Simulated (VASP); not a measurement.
# PtSe2S: single point with PBE+D3(BJ)

The system is PtSe2S, a slab with vacuum.

```
Se Pt S
1.0
     3.70704    0.00000    0.00000
    -1.85352    3.21039    0.00000
     0.00000    0.00000   19.64908
Se Pt S
2 1 1
Direct
  0.66667 0.33333 0.20357
  0.33333 0.66667 0.33839
  0.00000 0.00000 0.27098
  0.77778 0.22222 0.37860
```

```
Program                : VASP 6.6.1
Task                   : single point
Functional             : PBE
Dispersion             : D3(BJ)
Potentials or basis    : VASP PAW PBE potentials, release 64 (Se, Pt, S)
Cutoff                 : 400 eV
k mesh                 : 9 × 9 × 1
Occupations            : gaussian, width 0.05 eV
Spin                   : collinear spin
Starting moments       : [0.0, 0.0, 0.0, 2.0] μB
Dipole correction      : yes
Further INCAR settings : ALGO = Normal; EDIFF = 1e-06; NBANDS = 26; NELMDL = -8
```

```
Largest force                                         : 5.964 eV/Å
Band gap on the k mesh                                : zero (filled and empty bands overlap)
Net moment                                            : 0.00 μB per cell
Valence electrons inside the program's atomic spheres : Se 3.77, 4.07; Pt 9.49; S 3.80
Dispersion energy per atom                            : -0.348 eV
```

Forces in eV/Å, atoms in the order of the input:
```
Se   0.065 -0.038 -0.385
Se   0.165 -0.095 -3.253
Pt   0.824 -0.476 -2.200
S   -1.054  0.608  5.838
```

Levels at points of the mesh, in eV from the Fermi level:
Spin up:
| k point | band 12 | band 13 | band 14 | band 15 | band 16 | band 17 |
| --- | --- | --- | --- | --- | --- | --- |
| (0.00, 0.00, 0.00) | -1.40 | -0.91 | -0.59 | 0.41 | 1.62 | 4.08 |
Spin down:
```csv
k point,band 12,band 13,band 14,band 15,band 16,band 17
"(0.00, 0.00, 0.00)",-1.40,-0.91,-0.59,0.41,1.62,4.08
```

Wall time 9.3 min on 1 thread of Oxide Virtual Turin-like Processor (shared host), peak memory 0.38 GiB.

Caveat: spin-orbit coupling is left out, which moves the levels of the heavy elements.
